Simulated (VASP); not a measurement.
# Al in VASP: notebook, part 2 of 2

VASP 6.6.1. Earlier steps stand in the parts before.

### 3 Single point, PBE+D3(BJ)

Input file INCAR:

```
SYSTEM = Al
PREC = Accurate ; ENCUT = 400
EDIFF = 1E-6 ; ISMEAR = 0
SIGMA = 0.1 ; LREAL = .False.
LASPH = .True. ; NELM = 120
ALGO = Normal ; ISIF = 2
LWAVE = .False. ; LCHARG = .False.
LDIPOL = .True. ; IDIPOL = 3
DIPOL = 0.5 0.5 0.471 ; GGA = PE
IVDW = 12 ; NBANDS = 56
GGA_COMPAT = .False. ; NELMDL = -8
```

Input file KPOINTS:

```
regular mesh
0
Gamma
  5 4 1
  0 0 0
```

Input file POSCAR:

```
Al
1.0
    5.6324246406      0.0000000000      0.0000000000
    0.0000000000      7.9654513158      0.0000000000
    0.0000000000      0.0000000000     26.0405308008
Al
25
Direct
    0.2499999716      0.2500000215      0.3264142373
    0.2499999716      0.7499999389      0.3264142373
    0.7499999147      0.2500000215      0.3264142373
    0.7499999147      0.7499999389      0.3264142373
    0.4999999431      0.5000000429      0.3804878662
    0.4999999431      0.0000000000      0.3804878662
    0.0000000000      0.5000000429      0.3804878662
    0.0000000000      0.0000000000      0.3804878662
    0.7499999147      0.7499999389      0.4345614952
    0.7499999147      0.2500000215      0.4345614952
    0.2499999716      0.7499999389      0.4345614952
    0.2499999716      0.2500000215      0.4345614952
   -0.0000001775      0.0017687636      0.4902798295
   -0.0000001775      0.4982311538      0.4902797143
    0.4999995880     -0.0013463142      0.4908990565
    0.4999995880      0.5013463571      0.4908990949
    0.2525395528      0.2500003981      0.5454154183
    0.2467447127      0.7499996878      0.5451023295
    0.7474599784      0.2500002726      0.5454155719
    0.7532548184      0.7499998133      0.5451023679
    0.4999995880      0.5750945952      0.6183933854
    0.4999997656     -0.0751122537      0.6183962271
   -0.0000001775      0.4960286421      0.6004513548
    0.0000000000      0.0039710242      0.6004517773
    0.4999988779      1.2499916960      0.6363919049
```

Potentials or basis: VASP PAW PBE potentials, release 64 (Al).

Launch:

```
> cat potpaw_PBE.64/Al/POTCAR > POTCAR
> mpirun -np 1 vasp_std > vasp.out
```

OUTCAR:

```text
SYSTEM = Al
   PREC = Accurate
   ENCUT = 400
   EDIFF = 1E-6
   ISMEAR = 0
   LREAL = .False.
   LASPH = .True.
   NELM = 120
   ISIF = 2
   GGA = PE
   IVDW = 12
   NELMDL = -8
 IVDW          = 12

 ion  position               nearest neighbor table
   1  0.250  0.250  0.326-   3 2.82  12 2.82   5 2.82   7 2.82   6 2.82   8 2.82   3 2.82
   2  0.250  0.750  0.326-   5 2.82   7 2.82   4 2.82  11 2.82   6 2.82   8 2.82   4 2.82
   3  0.750  0.250  0.326-   1 2.82  10 2.82   5 2.82   6 2.82   7 2.82   8 2.82   1 2.82
   4  0.750  0.750  0.326-   5 2.82   7 2.82   2 2.82   9 2.82   6 2.82   2 2.82   8 2.82
   5  0.500  0.500  0.380-   2 2.82   4 2.82  11 2.82   9 2.82   7 2.82   1 2.82   3 2.82  12 2.82
                            10 2.82   7 2.82  16 2.88
   6  0.500  0.000  0.380-   8 2.82   1 2.82   3 2.82  12 2.82  10 2.82   2 2.82   4 2.82  11 2.82
                             9 2.82   8 2.82  15 2.88
   7  0.000  0.500  0.380-   2 2.82  11 2.82   4 2.82   9 2.82   5 2.82   1 2.82  12 2.82   3 2.82
                            10 2.82   5 2.82  14 2.86
   8  0.000  0.000  0.380-   6 2.82   1 2.82  12 2.82   2 2.82  11 2.82   3 2.82  10 2.82   6 2.82
                             4 2.82   9 2.82  13 2.86
   9  0.750  0.750  0.435-   5 2.82   7 2.82  11 2.82   4 2.82   6 2.82  11 2.82   8 2.82  16 2.84
                            15 2.84  14 2.85  13 2.85  20 2.88
  10  0.750  0.250  0.435-  12 2.82   3 2.82   5 2.82   6 2.82   7 2.82   8 2.82  12 2.82  14 2.83
                            13 2.83  15 2.85  16 2.85  19 2.89
  11  0.250  0.750  0.435-   5 2.82   7 2.82   9 2.82   2 2.82   6 2.82   8 2.82   9 2.82  16 2.84
[... 4 lines left out ...]
                             9 2.85  11 2.85   8 2.86  24 2.87
  14  1.000  0.498  0.490-  16 2.82  16 2.82  18 2.83  20 2.83  17 2.83  19 2.83  10 2.83  12 2.83
                             9 2.85  11 2.85   7 2.86  23 2.87
  15  0.500  0.999  0.491-  13 2.82  13 2.82  18 2.82  20 2.82  17 2.82  19 2.82  11 2.84   9 2.84
                            12 2.85  10 2.85   6 2.88
  16  0.500  0.501  0.491-  14 2.82  14 2.82  18 2.82  20 2.82  17 2.82  19 2.82  11 2.84   9 2.84
                            12 2.85  10 2.85   5 2.88
  17  0.253  0.250  0.545-  25 2.75  19 2.79  23 2.81  24 2.81  16 2.82  15 2.82  14 2.83  13 2.83
                            19 2.84  12 2.89
  18  0.247  0.750  0.545-  22 2.76  21 2.76  20 2.78  16 2.82  15 2.82  14 2.83  13 2.83  23 2.85
                            24 2.85  20 2.85  11 2.88
  19  0.747  0.250  0.545-  25 2.75  17 2.79  23 2.81  24 2.81  16 2.82  15 2.82  14 2.83  13 2.83
                            17 2.84  10 2.89
  20  0.753  0.750  0.545-  22 2.76  21 2.76  18 2.78  16 2.82  15 2.82  14 2.83  13 2.83  23 2.85
                            24 2.85  18 2.85   9 2.88
  21  0.500  0.575  0.618-  25 2.63  18 2.76  20 2.76  22 2.79  23 2.92  23 2.92
  22  0.500  0.925  0.618-  25 2.63  20 2.76  18 2.76  21 2.79  24 2.92  24 2.92
  23  1.000  0.496  0.600-  19 2.81  17 2.81  18 2.85  20 2.85  14 2.87  21 2.92  21 2.92
  24  0.000  0.004  0.600-  19 2.81  17 2.81  18 2.85  20 2.85  13 2.87  22 2.92  22 2.92
  25  0.500  0.250  0.636-  22 2.63  21 2.63  17 2.75  19 2.75

  LATTYP: Found a simple orthorhombic cell.
 ALAT       =     5.6324246406
 B/A-ratio  =     1.4142135624
 C/A-ratio  =     4.6233252041

  Lattice vectors:

 A1 = (   5.6324246406,   0.0000000000,   0.0000000000)
 A2 = (   0.0000000000,   7.9654513158,   0.0000000000)
 A3 = (   0.0000000000,   0.0000000000,  26.0405308008)

Analysis of symmetry for initial positions (statically):
=====================================================================
 Subroutine PRICEL returns:
 Original cell was already a primitive cell.

 Routine SETGRP: Setting up the symmetry group for a
 simple orthorhombic supercell.

 Subroutine GETGRP returns: Found  2 space group operations
 (whereof  2 operations were pure point group operations)
 out of a pool of  8 trial point group operations.

[... 139 lines left out ...]
   LNONCOLLINEAR =      F non collinear calculations
   LSORBIT =      F    spin-orbit coupling
   LASPH  =      T    aspherical Exc in radial PAW
   ENCUT  =  400.0 eV  29.40 Ry    5.42 a.u.   9.19 12.99 42.47*2*pi/ulx,y,z
   NELM   =    120;   NELMIN=  2; NELMDL= -8     # of ELM steps
   EDIFF  = 0.1E-05   stopping-criterion for ELM
   LREAL  =      F    real-space projection
   EDIFFG = 0.1E-04   stopping-criterion for IOM
   NSW    =      0    number of steps for IOM
   IBRION =     -1    ionic relax: 0-MD 1-quasi-New 2-CG
   NFREE  =      0    steps in history (QN), initial steepest desc. (CG)
   ISIF   =      2    stress and relaxation
   ISYM   =      2    0-nonsym 1-usesym 2-fastsym
   POTIM  = 0.5000    time-step for ionic-motion
   TEBEG  =    0.0;   TEEND  =   0.0 temperature during run
   PSTRESS=    0.0 pullay stress
   NELECT =      75.0000    total number of electrons
   NUPDOWN=      -1.0000    fix difference up-down
   EMIN   =  10.00;   EMAX   =-10.00  energy-range for DOS
   EFERMI =   0.00;   METHOD = LEGACY
   ISMEAR =     0;   SIGMA  =   0.10  broadening in eV -4-tet -1-fermi 0-gaus
   EFERMI_NEDOS =   21; number of points for ismear=-14 and -15
   IALGO  =     38    algorithm
   IMIX   =      4    mixing-type and parameters
     AMIX     =   0.40;   BMIX     =  1.00
     AMIX_MAG =   1.60;   BMIX_MAG =  1.00
  volume/ion in A,a.u.               =      46.73       315.36
  Fermi-wavevector in a.u.,A,eV,Ry     =   0.655506  1.238727  5.846263  0.429688
  Thomas-Fermi vector in A             =   1.726403
   LORBIT       =      0    0 simple, 1 ext, 2 COOP (PROOUT), +10 PAW based schemes
   GGA     = PE    functional components
   LHFCALC =     F    Hartree Fock is set to
   AEXX    =    0.0000 exact exchange contribution
   IVDW    =    12    specifies the selected vdW correction
   LEPSILON=     F    determine dielectric tensor
   LRPA    =     F    only Hartree local field effects (RPA)
 non-spin polarized calculation
 Gauss-broadening in eV      SIGMA  =   0.10
  energy-cutoff  :      400.00
  volume of cell :     1168.30
 maximum number of plane-waves:     21256
 NGX is ok and might be reduce to    40

 dipolmoment           0.000000      0.000000     -0.073650 electrons x Angstroem

 number of electron      75.0000000 magnetization

 dipolmoment           0.000000      0.000000      0.021088 electrons x Angstroem

 Free energy of the ion-electron system (eV)
  ---------------------------------------------------
  ext. energy  EPLUGINS =         0.00000000
  ---------------------------------------------------
  free energy    TOTEN  =       -87.40625352 eV

  energy without entropy =      -87.34051508  energy(sigma->0) =      -87.37338430

 E-fermi :   0.2338     XC(G=0):  -4.3968

 val. band max:        0.2303116052   @ k =   0.2000   0.2500   0.0000
 cond. band min:       0.2399309112   @ k =   0.0000   0.5000   0.0000
 fundamental gap:      0.0096193060
 Fermi energy:         0.2337695815

 k-point     1 :       0.0000    0.0000    0.0000
  band No.  band energies     occupation
      1     -10.6865      2.00000
      2      -9.4119      2.00000
      3      -8.4501      2.00000
      4      -8.3174      2.00000
      5      -7.6709      2.00000
      6      -7.3014      2.00000
[... 457 lines left out ...]
     48       2.0271      0.00000
     49       2.3949      0.00000
 [bands above 49 left out]

------------------------ aborting loop because EDIFF is reached ----------------------------------------

 vacuum level on the upper side and lower side of the slab       (xc-potential included)        -0.055        -0.140

 Edisp (eV)   -6.28704

 E8    (eV) :    -2.9136

  FORCE on cell =-STRESS in cart. coord.  units (eV):
  Direction    XX          YY          ZZ          XY          YZ          ZX
  --------------------------------------------------------------------------------------
  -------------------------------------------------------------------------------------
  Total     -10.23298   -10.87425     0.56077     0.00000    -0.00001     0.00000
  in kB     -14.03321   -14.91264     0.76903     0.00000    -0.00002     0.00000
  external pressure =       -9.39 kB  Pullay stress =        0.00 kB

 VOLUME and BASIS-vectors are now :
 -----------------------------------------------------------------------------
  energy-cutoff  :      400.00
  volume of cell :     1168.30
      direct lattice vectors                 reciprocal lattice vectors
     5.632424641  0.000000000  0.000000000     0.177543432  0.000000000  0.000000000
     0.000000000  7.965451316  0.000000000     0.000000000  0.125542165  0.000000000
     0.000000000  0.000000000 26.040530801     0.000000000  0.000000000  0.038401675

 POSITION                                       TOTAL-FORCE (eV/Angst)
 -----------------------------------------------------------------------------------
      1.40811      1.99136      8.50000        -0.031980      0.000004     -0.022114
      1.40811      5.97409      8.50000         0.022653     -0.000002      0.060511
      4.22432      1.99136      8.50000         0.031980      0.000004     -0.022114
      4.22432      5.97409      8.50000        -0.022653     -0.000002      0.060511
      2.81621      3.98273      9.90811         0.000000     -0.008874     -0.133667
      2.81621      0.00000      9.90811         0.000000      0.008868     -0.133648
[... 17 lines left out ...]
      0.00000      0.03163     15.63608         0.000000      0.001067     -0.000004
      2.81621      1.99130     16.57198         0.000000     -0.000006     -0.002253
 -----------------------------------------------------------------------------------
    total drift:                               -0.000354     -0.000004     -0.000017

  FREE ENERGIE OF THE ION-ELECTRON SYSTEM (eV)
  ---------------------------------------------------
  free  energy   TOTEN  =       -93.6932921401 eV

  energy  without entropy=      -93.6275536929  energy(sigma->0) =      -93.66042292

 vacuum level on the upper side and lower side of the slab         4.318         4.232
```

Run time: 25 min. Hardware: 1 thread of Oxide Virtual Turin-like, shared host; peak memory 0.8 GiB.

Results:

```yaml
Free_energy: -93.6933 eV
Largest_force: 0.199 eV/Å
Band_gap_on_the_k_mesh: zero (an odd number of electrons rules out a gap without spin polarisation)
Dispersion_energy_per_atom: -0.251 eV
```

Forces in eV/Å, atoms in the order of the input:
```
Al  -0.032  0.000 -0.022
Al   0.023  0.000  0.061
Al   0.032  0.000 -0.022
Al  -0.023  0.000  0.061
Al   0.000 -0.009 -0.134
Al   0.000  0.009 -0.134
Al   0.000 -0.025 -0.197
Al   0.000  0.025 -0.197
Al   0.047  0.000  0.163
Al  -0.074  0.000  0.144
Al  -0.047  0.000  0.163
Al   0.074  0.000  0.144
Al   0.000 -0.001 -0.003
Al   0.000  0.001 -0.003
Al   0.000  0.000 -0.003
Al   0.000  0.000 -0.003
Al   0.002  0.000 -0.001
Al  -0.007  0.000 -0.007
Al  -0.002  0.000 -0.001
Al   0.007  0.000 -0.007
Al   0.000  0.015  0.001
Al   0.000 -0.015  0.001
Al   0.000 -0.001  0.000
Al   0.000  0.001  0.000
Al   0.000  0.000 -0.002
```

The gap in the log of VASP goes by the Fermi energy; the results here count the filled bands.